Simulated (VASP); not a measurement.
# Te2Mo in VASP: single point with PBEsol+D4

Aim: the single point of Te2Mo with PBEsol+D4.

Everything below comes from runs of VASP 6.6.1. Logs are shortened: lines on timing, memory, paths and dates and some standing lists are left out, and cuts for length are marked.

**1. The cell of the first run**

The cell holds a slab with vacuum, 3 atoms: a = 3.494 Å, b = 3.494 Å, c = 23.220 Å, α = 90.00°, β = 90.00°, γ = 120.00°.

**2. Single point, PBEsol+D4**

INCAR

```
PREC = Accurate
ENCUT = 400
EDIFF = 1E-6
ISMEAR = 0
SIGMA = 0.04
LREAL = F
LASPH = T
NELM = 120
ALGO = Normal
ISIF = 2
LWAVE = F
LCHARG = F
LDIPOL = T
IDIPOL = 3
DIPOL = 0.5 0.5 0.390
GGA = PS
IVDW = 13
NBANDS = 20
GGA_COMPAT = F
NELMDL = -8
```

KPOINTS

```
Automatic mesh
0
Gamma
  12 12 1
```

POSCAR

```
Te2Mo
1.0
    3.4939529630      0.0000000000      0.0000000000
   -1.7469764815      3.0258520256      0.0000000000
    0.0000000000      0.0000000000     23.2200000000
Te Mo
2 1
Direct
    0.6666666667      0.3333333333      0.3125012923
    0.6666666667      0.3333333333      0.4673743204
    0.3333333333      0.6666666667      0.3899247893
```

Potentials or basis: VASP PAW PBE potentials, release 64 (Te, Mo_sv).

Started as:

```
cat potpaw_PBE.64/Te/POTCAR potpaw_PBE.64/Mo_sv/POTCAR > POTCAR
mpirun -np 1 vasp_std > vasp.out
```

OUTCAR:

```text
PREC = Accurate
   ENCUT = 400
   EDIFF = 1E-6
   ISMEAR = 0
   LREAL = F
   LASPH = T
   NELM = 120
   ISIF = 2
   GGA = PS
   IVDW = 13
   NELMDL = -8

 ion  position               nearest neighbor table
   1  0.667  0.333  0.313-   3 2.70   3 2.70   3 2.70   2 3.60
   2  0.667  0.333  0.467-   3 2.70   3 2.70   3 2.70   1 3.60
   3  0.333  0.667  0.390-   1 2.70   1 2.70   1 2.70   2 2.70   2 2.70   2 2.70

  LATTYP: Found a hexagonal cell.
 ALAT       =     3.4939529630
 C/A-ratio  =     6.6457677725

  Lattice vectors:

 A1 = (   3.4939529630,   0.0000000000,   0.0000000000)
 A2 = (  -1.7469764815,   3.0258520256,   0.0000000000)
 A3 = (   0.0000000000,   0.0000000000,  23.2200000000)

Analysis of symmetry for initial positions (statically):
=====================================================================
 Subroutine PRICEL returns:
 Original cell was already a primitive cell.

 Routine SETGRP: Setting up the symmetry group for a
 hexagonal supercell.

 Subroutine GETGRP returns: Found  6 space group operations
 (whereof  6 operations were pure point group operations)
 out of a pool of 24 trial point group operations.

The static configuration has the point symmetry C_3v.

Analysis of symmetry for dynamics (positions and initial velocities):
=====================================================================
 Subroutine PRICEL returns:
 Original cell was already a primitive cell.

 Routine SETGRP: Setting up the symmetry group for a
 hexagonal supercell.

 Subroutine GETGRP returns: Found  6 space group operations
 (whereof  6 operations were pure point group operations)
 out of a pool of 24 trial point group operations.

The dynamic configuration has the point symmetry C_3v.

 Subroutine INISYM returns: Found  6 space group operations
 (whereof  6 operations are pure point group operations),
 and found     1 'primitive' translations

----------------------------------------------------------------------------------------

                                     Primitive cell

  volume of cell :     245.4861

  direct lattice vectors                    reciprocal lattice vectors
     3.493952963  0.000000000  0.000000000     0.286208776  0.165242714  0.000000000
    -1.746976481  3.025852026  0.000000000     0.000000000  0.330485427  0.000000000
     0.000000000  0.000000000 23.220000000     0.000000000  0.000000000  0.043066322

  length of vectors
     3.493952963  3.493952963 23.220000000     0.330485427  0.330485427  0.043066322

  position of ions in fractional coordinates (direct lattice)
     0.666666667  0.333333333  0.312501292
     0.666666667  0.333333333  0.467374320
     0.333333333  0.666666667  0.389924789

  ion indices of the primitive-cell ions
   primitive index   ion index
                 1           1
                 2           2
                 3           3

----------------------------------------------------------------------------------------

 KPOINTS: Automatic mesh

Automatic generation of k-mesh.
 Grid dimensions read from file:
 generate k-points for:   12   12    1

 Generating k-lattice:

  Cartesian coordinates                     Fractional coordinates (reciprocal lattice)
     0.023850731  0.013770226  0.000000000     0.083333333  0.000000000  0.000000000
     0.000000000  0.027540452  0.000000000     0.000000000  0.083333333  0.000000000
     0.000000000  0.000000000  0.043066322     0.000000000  0.000000000  1.000000000

  Length of vectors
     0.027540452  0.027540452  0.043066322

  Shift w.r.t. Gamma in fractional coordinates (k-lattice)
     0.000000000  0.000000000  0.000000000

 Subroutine IBZKPT returns following result:
 ===========================================

 Found     19 irreducible k-points:

 Following reciprocal coordinates:
            Coordinates               Weight
  0.000000  0.000000  0.000000      1.000000
  0.083333 -0.000000  0.000000      6.000000
  0.166667  0.000000  0.000000      6.000000
  0.250000 -0.000000  0.000000      6.000000
  0.333333  0.000000  0.000000      6.000000
  0.416667  0.000000  0.000000      6.000000
[... 11 lines left out ...]
  0.333333  0.250000  0.000000     12.000000
  0.333333  0.333333  0.000000      2.000000
   k-points           NKPTS =     19   k-points in BZ     NKDIM =     19   number of bands    NBANDS=     20
   number of dos      NEDOS =    301   number of ions     NIONS =      3
   total plane-waves  NPLWV =  92160
   dimension x,y,z NGX =    24 NGY =   24 NGZ =  160
   dimension x,y,z NGXF=    48 NGYF=   48 NGZF=  320
   ions per type =               2   1
   NGX,Y,Z   is equivalent  to a cutoff of  11.42, 11.42, 11.46 a.u.
   NGXF,Y,Z  is equivalent  to a cutoff of  22.84, 22.84, 22.91 a.u.
 SYSTEM =  unknown system
   PREC   = accura    normal or accurate (medium, high low for compatibility)
   ISTART =      0    job   : 0-new  1-cont  2-samecut
   ICHARG =      2    charge: 1-file 2-atom 10-const
   ISPIN  =      1    spin polarized calculation?
   LNONCOLLINEAR =      F non collinear calculations
   LSORBIT =      F    spin-orbit coupling
   LASPH  =      T    aspherical Exc in radial PAW
   ENCUT  =  400.0 eV  29.40 Ry    5.42 a.u.   5.70  5.70 37.87*2*pi/ulx,y,z
   NELM   =    120;   NELMIN=  2; NELMDL= -8     # of ELM steps
   EDIFF  = 0.1E-05   stopping-criterion for ELM
   LREAL  =      F    real-space projection
   EDIFFG = 0.1E-04   stopping-criterion for IOM
   NSW    =      0    number of steps for IOM
   IBRION =     -1    ionic relax: 0-MD 1-quasi-New 2-CG
   NFREE  =      0    steps in history (QN), initial steepest desc. (CG)
   ISIF   =      2    stress and relaxation
   ISYM   =      2    0-nonsym 1-usesym 2-fastsym
   POTIM  = 0.5000    time-step for ionic-motion
   TEBEG  =    0.0;   TEEND  =   0.0 temperature during run
   PSTRESS=    0.0 pullay stress
   NELECT =      26.0000    total number of electrons
   NUPDOWN=      -1.0000    fix difference up-down
   EMIN   =  10.00;   EMAX   =-10.00  energy-range for DOS
   EFERMI =   0.00;   METHOD = LEGACY
   ISMEAR =     0;   SIGMA  =   0.04  broadening in eV -4-tet -1-fermi 0-gaus
   EFERMI_NEDOS =   21; number of points for ismear=-14 and -15
   IALGO  =     38    algorithm
   IMIX   =      4    mixing-type and parameters
     AMIX     =   0.40;   BMIX     =  1.00
     AMIX_MAG =   1.60;   BMIX_MAG =  1.00
  volume/ion in A,a.u.               =      81.83       552.21
  Fermi-wavevector in a.u.,A,eV,Ry     =   0.774563  1.463713  8.162794  0.599948
  Thomas-Fermi vector in A             =   1.876646
   LORBIT       =      0    0 simple, 1 ext, 2 COOP (PROOUT), +10 PAW based schemes
   GGA     = PS    functional components
   LHFCALC =     F    Hartree Fock is set to
   AEXX    =    0.0000 exact exchange contribution
   IVDW    =    13    specifies the selected vdW correction
   LEPSILON=     F    determine dielectric tensor
   LRPA    =     F    only Hartree local field effects (RPA)
 non-spin polarized calculation
 Gauss-broadening in eV      SIGMA  =   0.04
  energy-cutoff  :      400.00
  volume of cell :      245.49
 maximum number of plane-waves:      4480
 NGX is ok and might be reduce to    24
   NGX = 11   NGY = 11   NGZ = 75

 dipolmoment           0.000000      0.000000      0.000007 electrons x Angstroem

 number of electron      26.0000005 magnetization

 dipolmoment           0.000000      0.000000     -0.000050 electrons x Angstroem

 Free energy of the ion-electron system (eV)
  ---------------------------------------------------
  ext. energy  EPLUGINS =         0.00000000
  ---------------------------------------------------
  free energy    TOTEN  =       -19.61292352 eV

  energy without entropy =      -19.61292352  energy(sigma->0) =      -19.61292352

 E-fermi :  -0.6949     XC(G=0):  -3.6619

 val. band max:       -1.0445651951   @ k =   0.3333   0.3333   0.0000
 cond. band min:       0.1451884367   @ k =   0.3333   0.3333   0.0000
 fundamental gap:      1.1897536319
 Fermi energy:        -0.6948796897

 k-point     1 :       0.0000    0.0000    0.0000
  band No.  band energies     occupation
      1     -61.5633      2.00000
      2     -35.7808      2.00000
      3     -35.6295      2.00000
      4     -35.6295      2.00000
      5     -13.8233      2.00000
      6     -12.8362      2.00000
[... 12 lines left out ...]
     19       3.5659      0.00000
     20       4.1322      0.00000

 k-point     2 :       0.0833   -0.0000    0.0000
  band No.  band energies     occupation
      1     -61.5626      2.00000
      2     -35.7787      2.00000
      3     -35.6392      2.00000
      4     -35.6317      2.00000
      5     -13.7224      2.00000
      6     -12.7664      2.00000
[... 12 lines left out ...]
     19       3.6858      0.00000
     20       4.2616      0.00000

 k-point     3 :       0.1667    0.0000    0.0000
  band No.  band energies     occupation
      1     -61.5606      2.00000
      2     -35.7728      2.00000
      3     -35.6656      2.00000
      4     -35.6378      2.00000
      5     -13.4287      2.00000
      6     -12.5637      2.00000
[... 12 lines left out ...]
     19       4.0324      0.00000
     20       4.5936      0.00000

 k-point     4 :       0.2500   -0.0000    0.0000
  band No.  band energies     occupation
      1     -61.5578      2.00000
      2     -35.7647      2.00000
      3     -35.7013      2.00000
      4     -35.6462      2.00000
      5     -12.9732      2.00000
      6     -12.2513      2.00000
[... 314 lines left out ...]
 k-point    18 :       0.3333    0.2500    0.0000
  band No.  band energies     occupation
      1     -61.5513      2.00000
      2     -35.7477      2.00000
      3     -35.7456      2.00000
      4     -35.7032      2.00000
      5     -11.4726      2.00000
      6     -11.2437      2.00000
[... 12 lines left out ...]
     19       4.9748      0.00000
     20       6.1339      0.00000

 k-point    19 :       0.3333    0.3333    0.0000
  band No.  band energies     occupation
      1     -61.5510      2.00000
      2     -35.7445      2.00000
      3     -35.7377      2.00000
      4     -35.7189      2.00000
      5     -11.3668      2.00000
      6     -11.1699      2.00000
[... 12 lines left out ...]
     19       4.1269      0.00000
     20       6.3355      0.00000

------------------------ aborting loop because EDIFF is reached ----------------------------------------

 vacuum level on the upper side and lower side of the slab       (xc-potential included)        -0.007        -0.006

  DFT-D4 for vdW energy calculation

  Edisp (eV):   -0.67682

  FORCE on cell =-STRESS in cart. coord.  units (eV):
  Direction    XX          YY          ZZ          XY          YZ          ZX
  --------------------------------------------------------------------------------------
  -------------------------------------------------------------------------------------
  Total      -0.70657    -0.70657     0.00638     0.00000     0.00000     0.00000
  in kB      -4.61145    -4.61145     0.04165     0.00000     0.00000     0.00000
  external pressure =       -3.06 kB  Pullay stress =        0.00 kB

 VOLUME and BASIS-vectors are now :
 -----------------------------------------------------------------------------
  energy-cutoff  :      400.00
  volume of cell :      245.49
      direct lattice vectors                 reciprocal lattice vectors
     3.493952963  0.000000000  0.000000000     0.286208776  0.165242714  0.000000000
    -1.746976481  3.025852026  0.000000000     0.000000000  0.330485427  0.000000000
     0.000000000  0.000000000 23.220000000     0.000000000  0.000000000  0.043066322

 POSITION                                       TOTAL-FORCE (eV/Angst)
 -----------------------------------------------------------------------------------
      1.74698      1.00862      7.25628         0.000000     -0.000000     -0.031557
      1.74698      1.00862     10.85243         0.000000      0.000000      0.025028
     -0.00000      2.01723      9.05405        -0.000000      0.000000      0.006530
 -----------------------------------------------------------------------------------
    total drift:                                0.000000     -0.000000     -0.000622

  FREE ENERGIE OF THE ION-ELECTRON SYSTEM (eV)
  ---------------------------------------------------
  free  energy   TOTEN  =       -20.2897431466 eV

  energy  without entropy=      -20.2897431466  energy(sigma->0) =      -20.28974315

 vacuum level on the upper side and lower side of the slab         3.900         3.901
```

Wall time 98 s (1 thread of Intel Xeon 8481C, shared host); peak memory 0.3 GiB.

What came out:

| Item | Value |
| --- | --- |
| Free energy | -20.2897 eV |
| Largest force | 0.032 eV/Å |
| Band gap on the k mesh | 1.19 eV |
| Dispersion energy per atom | -0.226 eV |

Forces on the atoms (eV/Å):
```
Te   0.000  0.000 -0.032
Te   0.000  0.000  0.025
Mo   0.000  0.000  0.007
```

Caveat: the PAW data sets were made with another functional, which shifts forces and pressure a little; spin-orbit coupling is left out, which moves the levels of the heavy elements.
